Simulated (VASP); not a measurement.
A run of VASP 6.6.1:

The input INCAR:

```
SYSTEM = Tl
ALGO     = Fast           ! electronic algorithm
EDIFF    = 1E-6           ! SCF threshold, eV
EDIFFG   = -0.008         ! ionic threshold
ENCUT    = 600            ! plane-wave cutoff, eV
GGA      = PE             ! functional
IBRION   = 2              ! ionic algorithm
ISIF     = 3              ! what is computed and relaxed
ISMEAR   = 0              ! smearing method
IVDW     = 12             ! dispersion correction
LASPH    = .TRUE.         ! aspherical terms in the spheres
LCHARG   = .FALSE.        ! write CHGCAR
LREAL    = .FALSE.        ! projectors in reciprocal space
LWAVE    = .FALSE.        ! write WAVECAR
NELM     = 80             ! most SCF steps
NSW      = 70             ! ionic steps
PREC     = Accurate       ! precision mode
PSTRESS  = 80.0         
SIGMA    = 0.1            ! smearing width, eV
```

Contents of KPOINTS:

```
k-points
0
G
  15 15 4
  0 0 0
```

File POSCAR:

```
Tl
1.0
    3.2837002349      0.0000000000      0.0000000000
   -1.6418501174      2.8437678218      0.0000000000
    0.0000000000      0.0000000000     10.7855558426
Tl
4
Direct
    0.0000000000      0.0000000000      0.0000000000
    0.3333333333      0.6666666667      0.2500000000
    0.0000000000      0.0000000000      0.5000000000
    0.6666666667      0.3333333333      0.7500000000
```

Potentials or basis: VASP PAW PBE potentials, release 64 (Tl_d).

The run is started by

```console
$ cat potpaw_PBE.64/Tl_d/POTCAR > POTCAR
$ mpirun -np 1 vasp_std > vasp.out
```

Hardware: 1 thread of Intel(R) Xeon(R) Platinum 8488C (Sapphire Rapids), with other jobs on the host.

**Question.** Estimate the wall time of this run.

**Answer.** Wall time 12 min on 1 thread of Intel(R) Xeon(R) Platinum 8488C (Sapphire Rapids), on a shared host, peak memory 0.42 GiB. Counts: scf iterations 39, k points 81, ion steps 5.
